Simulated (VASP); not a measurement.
# V (P6/mmm) in VASP: a series of runs

Runs on V. Level: PBE. Tasks: relaxation of cell and atoms, single point.

Program: VASP 6.6.1. These are calculated values, not measurements. Logs are shortened: lines on timing, memory, paths and dates and some standing lists are left out, and cuts for length are marked.

## Step 1: The cell of the first run

It takes space group P6/mmm (No. 191, hexagonal). The conventional cell has a = 2.175 Å, b = 2.175 Å, c = 2.042 Å, α = 90.00°, β = 90.00°, γ = 120.00°. Within 2.7 Å of V (site symmetry 6/mmm) lie 8 V at 2.04 to 2.17 Å.

This isn't the form of V at room conditions, which is bcc.

## Step 2: Relaxation of cell and atoms, PBE, target pressure 220 GPa, at which the enthalpy is minimised

The input, INCAR:

```
SYSTEM = V
  PREC = Accurate
  ENCUT = 500
  EDIFF = 1E-7
  ISMEAR = -1
  SIGMA = 0.05
  LREAL = .FALSE.
  LASPH = .TRUE.
  NELM = 120
  ALGO = Normal
  ISIF = 3
  LWAVE = .FALSE.
  LCHARG = .FALSE.
  GGA = PE
  IBRION = 2
  NSW = 32
  EDIFFG = -0.005
  PSTRESS = 2200.0
  GGA_COMPAT = .FALSE.
  NELMIN = 4
```

The input, KPOINTS:

```
regular mesh
0
G
  20 20 18
  0 0 0
```

The input, POSCAR:

```
V
1.0
    2.1748837328      0.0000000000      0.0000000000
   -1.0874418664      1.8835045629      0.0000000000
    0.0000000000      0.0000000000      2.0422313118
V
1
Direct
    0.0000000000      0.0000000000      0.0000000000
```

Potentials or basis: VASP PAW PBE potentials, release 64 (V_sv).

The run is started by

```sh
$ cat potpaw_PBE.64/V_sv/POTCAR > POTCAR
$ mpirun -np 1 vasp_std > vasp.out
```

OUTCAR:

```text
SYSTEM = V
   PREC = Accurate
   ENCUT = 500
   EDIFF = 1E-7
   ISMEAR = -1
   LREAL = .FALSE.
   LASPH = .TRUE.
   NELM = 120
   ISIF = 3
   GGA = PE
   IBRION = 2
   NSW = 32
   EDIFFG = -0.005
   PSTRESS = 2200.0
   NELMIN = 4

 ion  position               nearest neighbor table
   1  0.000  0.000  0.000-

  LATTYP: Found a hexagonal cell.
 ALAT       =     2.1748837328
 C/A-ratio  =     0.9390071207

  Lattice vectors:

 A1 = (   2.1748837328,   0.0000000000,   0.0000000000)
 A2 = (  -1.0874418664,   1.8835045629,   0.0000000000)
 A3 = (   0.0000000000,   0.0000000000,   2.0422313118)

Analysis of symmetry for initial positions (statically):
=====================================================================
 Subroutine PRICEL returns:
 Original cell was already a primitive cell.

 Routine SETGRP: Setting up the symmetry group for a
 hexagonal supercell.

 Subroutine GETGRP returns: Found 24 space group operations
 (whereof 24 operations were pure point group operations)
 out of a pool of 24 trial point group operations.

The static configuration has the point symmetry D_6h.

Analysis of symmetry for dynamics (positions and initial velocities):
=====================================================================
 Subroutine PRICEL returns:
 Original cell was already a primitive cell.

 Routine SETGRP: Setting up the symmetry group for a
 hexagonal supercell.

 Subroutine GETGRP returns: Found 24 space group operations
 (whereof 24 operations were pure point group operations)
 out of a pool of 24 trial point group operations.

The dynamic configuration has the point symmetry D_6h.

 Subroutine INISYM returns: Found 24 space group operations
 (whereof 24 operations are pure point group operations),
 and found     1 'primitive' translations

----------------------------------------------------------------------------------------

                                     Primitive cell

  volume of cell :       8.3658

  direct lattice vectors                    reciprocal lattice vectors
     2.174883733  0.000000000  0.000000000     0.459794694  0.265462590  0.000000000
    -1.087441866  1.883504563  0.000000000     0.000000000  0.530925180  0.000000000
     0.000000000  0.000000000  2.042231312     0.000000000  0.000000000  0.489660497

  length of vectors
     2.174883733  2.174883733  2.042231312     0.530925180  0.530925180  0.489660497

  position of ions in fractional coordinates (direct lattice)
     0.000000000  0.000000000  0.000000000

  ion indices of the primitive-cell ions
   primitive index   ion index
                 1           1

----------------------------------------------------------------------------------------

 KPOINTS: regular mesh

Automatic generation of k-mesh.
 Grid dimensions read from file:
 generate k-points for:   20   20   18

 Generating k-lattice:

  Cartesian coordinates                     Fractional coordinates (reciprocal lattice)
     0.022989735  0.013273130  0.000000000     0.050000000  0.000000000  0.000000000
     0.000000000  0.026546259  0.000000000     0.000000000  0.050000000  0.000000000
     0.000000000  0.000000000  0.027203361     0.000000000  0.000000000  0.055555556

  Length of vectors
     0.026546259  0.026546259  0.027203361

  Shift w.r.t. Gamma in fractional coordinates (k-lattice)
     0.000000000  0.000000000  0.000000000

 Subroutine IBZKPT returns following result:
 ===========================================

 Found    440 irreducible k-points:

 Following reciprocal coordinates:
            Coordinates               Weight
  0.000000  0.000000  0.000000      1.000000
  0.050000 -0.000000  0.000000      6.000000
  0.100000 -0.000000  0.000000      6.000000
  0.150000  0.000000  0.000000      6.000000
  0.200000 -0.000000  0.000000      6.000000
  0.250000 -0.000000  0.000000      6.000000
[... 16 lines left out ...]
  0.200000  0.100000  0.000000     12.000000
  0.250000  0.100000  0.000000     12.000000
 [... further k-points ...]
   k-points           NKPTS =    440   k-points in BZ     NKDIM =    440   number of bands    NBANDS=     10
   number of dos      NEDOS =    301   number of ions     NIONS =      1
   total plane-waves  NPLWV =   4096
   dimension x,y,z NGX =    16 NGY =   16 NGZ =   16
   dimension x,y,z NGXF=    32 NGYF=   32 NGZF=   32
   ions per type =               1
   NGX,Y,Z   is equivalent  to a cutoff of  12.23, 12.23, 13.02 a.u.
   NGXF,Y,Z  is equivalent  to a cutoff of  24.46, 24.46, 26.05 a.u.
 SYSTEM =  V
   PREC   = accura    normal or accurate (medium, high low for compatibility)
   ISTART =      0    job   : 0-new  1-cont  2-samecut
   ICHARG =      2    charge: 1-file 2-atom 10-const
   ISPIN  =      1    spin polarized calculation?
   LNONCOLLINEAR =      F non collinear calculations
   LSORBIT =      F    spin-orbit coupling
   LASPH  =      T    aspherical Exc in radial PAW
   ENCUT  =  500.0 eV  36.75 Ry    6.06 a.u.   3.97  3.97  3.72*2*pi/ulx,y,z
   NELM   =    120;   NELMIN=  4; NELMDL= -5     # of ELM steps
   EDIFF  = 0.1E-06   stopping-criterion for ELM
   LREAL  =      F    real-space projection
   EDIFFG = -.5E-02   stopping-criterion for IOM
   NSW    =     32    number of steps for IOM
   IBRION =      2    ionic relax: 0-MD 1-quasi-New 2-CG
   NFREE  =      1    steps in history (QN), initial steepest desc. (CG)
   ISIF   =      3    stress and relaxation
   ISYM   =      2    0-nonsym 1-usesym 2-fastsym
   POTIM  = 0.5000    time-step for ionic-motion
   TEBEG  =    0.0;   TEEND  =   0.0 temperature during run
   PSTRESS= 2200.0 pullay stress
   NELECT =      13.0000    total number of electrons
   NUPDOWN=      -1.0000    fix difference up-down
   EMIN   =  10.00;   EMAX   =-10.00  energy-range for DOS
   EFERMI =   0.00;   METHOD = LEGACY
   ISMEAR =    -1;   SIGMA  =   0.05  broadening in eV -4-tet -1-fermi 0-gaus
   EFERMI_NEDOS =   21; number of points for ismear=-14 and -15
   IALGO  =     38    algorithm
   IMIX   =      4    mixing-type and parameters
     AMIX     =   0.40;   BMIX     =  1.00
     AMIX_MAG =   1.60;   BMIX_MAG =  1.00
  volume/ion in A,a.u.               =       8.37        56.46
  Fermi-wavevector in a.u.,A,eV,Ry     =   1.896211  3.583320 48.921343  3.595617
  Thomas-Fermi vector in A             =   2.936279
   LORBIT       =      0    0 simple, 1 ext, 2 COOP (PROOUT), +10 PAW based schemes
   GGA     = PE    functional components
   LHFCALC =     F    Hartree Fock is set to
   AEXX    =    0.0000 exact exchange contribution
   IVDW    =     0    specifies the selected vdW correction
   LEPSILON=     F    determine dielectric tensor
   LRPA    =     F    only Hartree local field effects (RPA)
 conjugate gradient relaxation of ions
 non-spin polarized calculation
  energy-cutoff  :      500.00
  volume of cell :        8.37
 maximum number of plane-waves:       222
 NGX is ok and might be reduce to    16

--------------------------------------- Ionic step        1  -------------------------------------------

 number of electron      12.9999993 magnetization

 Free energy of the ion-electron system (eV)
  ---------------------------------------------------
  ext. energy  EPLUGINS =         0.00000000
  ---------------------------------------------------
  free energy    TOTEN  =        -5.81134789 eV

  energy without entropy =       -5.80444588  energy(sigma->0) =       -5.80789689

------------------------ aborting loop because EDIFF is reached ----------------------------------------

  FORCE on cell =-STRESS in cart. coord.  units (eV):
  Direction    XX          YY          ZZ          XY          YZ          ZX
  --------------------------------------------------------------------------------------
  -------------------------------------------------------------------------------------
  Total       11.7967407     11.7967407     11.9984411      0.0000000     -0.0000000      0.0000000
  in kB     2259.2535021   2259.2535022   2297.8821672      0.0000000     -0.0000000      0.0000000
  external PRESSURE =      72.1297238 kB  Pullay stress =    2200.0000000 kB
[... 170 lines left out ...]
  enthalpy is  TOTEN    =         5.6743058281 eV   P V=       11.5794191815

--------------------------------------- Ionic step        6  -------------------------------------------

 number of electron      12.9999993 magnetization

 Free energy of the ion-electron system (eV)
  ---------------------------------------------------
  ext. energy  EPLUGINS =         0.00000000
  ---------------------------------------------------
  free energy    TOTEN  =        -5.90965370 eV

  energy without entropy =       -5.90288288  energy(sigma->0) =       -5.90626829

 E-fermi :  17.3681     XC(G=0): -15.6045

 val. band max:       17.3573066718   @ k =   0.1000   0.0500   0.3333
 cond. band min:      17.3723545190   @ k =   0.3000   0.0000   0.0000
 fundamental gap:      0.0150478472
 Fermi energy:        17.3680515853

 k-point     1 :       0.0000    0.0000    0.0000
  band No.  band energies     occupation
      1     -47.3539      2.00000
      2     -18.6155      2.00000
      3     -18.6155      2.00000
      4     -18.6114      2.00000
      5      10.2465      2.00000
      6      12.6620      2.00000
      7      17.1783      1.95605
      8      17.1783      1.95605
      9      23.4496      0.00000
     10      23.4496      0.00000
[... 287 lines left out ...]
 k-point    24 :       0.2500    0.1000    0.0000
  band No.  band energies     occupation
      1     -46.6054      2.00000
      2     -21.2892      2.00000
      3     -19.3828      2.00000
      4     -18.2839      2.00000
      5      13.0503      2.00000
      6      13.9807      2.00000
      7      16.5063      2.00000
      8      20.6332      0.00000
      9      21.8602      0.00000
     10      22.7205      0.00000

 [... further k-points ...]

------------------------ aborting loop because EDIFF is reached ----------------------------------------

  FORCE on cell =-STRESS in cart. coord.  units (eV):
  Direction    XX          YY          ZZ          XY          YZ          ZX
  --------------------------------------------------------------------------------------
  -------------------------------------------------------------------------------------
  Total       11.5834221     11.5834221     11.5841508      0.0000000      0.0000000      0.0000000
  in kB     2199.9086968   2199.9086969   2200.0470890      0.0000000      0.0000000      0.0000000
  external PRESSURE =      -0.0451724 kB  Pullay stress =    2200.0000000 kB
[... 16 lines left out ...]
  FREE ENERGIE OF THE ION-ELECTRON SYSTEM (eV)
  ---------------------------------------------------
  free  energy   TOTEN  =        -5.9096537033 eV

  energy  without entropy=       -5.9028828832  energy(sigma->0) =       -5.90626829

  enthalpy is  TOTEN    =         5.6742491278 eV   P V=       11.5839028311

 reached required accuracy - stopping structural energy minimisation
```

It took 65 s on 1 thread of Intel Xeon (Emerald Rapids), shared host; peak memory 0.16 GiB.

What came out:

```yaml
Free_energy: -5.9097 eV
Relaxed_volume: 8.44 Å³/atom
Relaxed_cell: a = 2.179 Å, b = 2.179 Å, c = 2.051 Å, α = 90.00°, β = 90.00°, γ = 120.00°
Space_group_after_relaxing_to_0.1_Å: P6/mmm (No. 191)
Energy_change_on_relaxing_the_run_minimises_the_enthalpy: -98.3 meV/atom
Ionic_steps: 6
Pressure_after_relaxing: 220.0 GPa
Band_gap_on_the_k_mesh: zero (an odd number of electrons rules out a gap without spin polarisation)
```

Step by step:
```csv
step,energy change (eV),largest force (eV/Å),pressure (GPa),volume (Å³)
1,0.0000,0.0000,227.21,8.37
2,-0.5918,0.0000,183.87,8.83
3,-0.1034,0.0000,219.69,8.44
4,-0.1011,0.0000,219.86,8.44
5,-0.0938,0.0000,220.21,8.43
6,-0.0983,0.0000,220.00,8.44
```

Final structure:
```cif
data_structure
_symmetry_space_group_name_H-M 'P 1'
_symmetry_Int_Tables_number 1
_cell_length_a 2.1791
_cell_length_b 2.1791
_cell_length_c 2.0514
_cell_angle_alpha 90.000
_cell_angle_beta 90.000
_cell_angle_gamma 120.000
_cell_volume 8.44
loop_
_atom_site_label
_atom_site_type_symbol
_atom_site_fract_x
_atom_site_fract_y
_atom_site_fract_z
_atom_site_occupancy
V1 V 0.00000 0.00000 0.00000 1
```

Caveat: the cell is relaxed towards a set pressure, so the run minimises the enthalpy, not the energy; atoms lie so close that the PAW spheres overlap strongly, which falsifies energies and pressures.

[end of part 1 of 2]
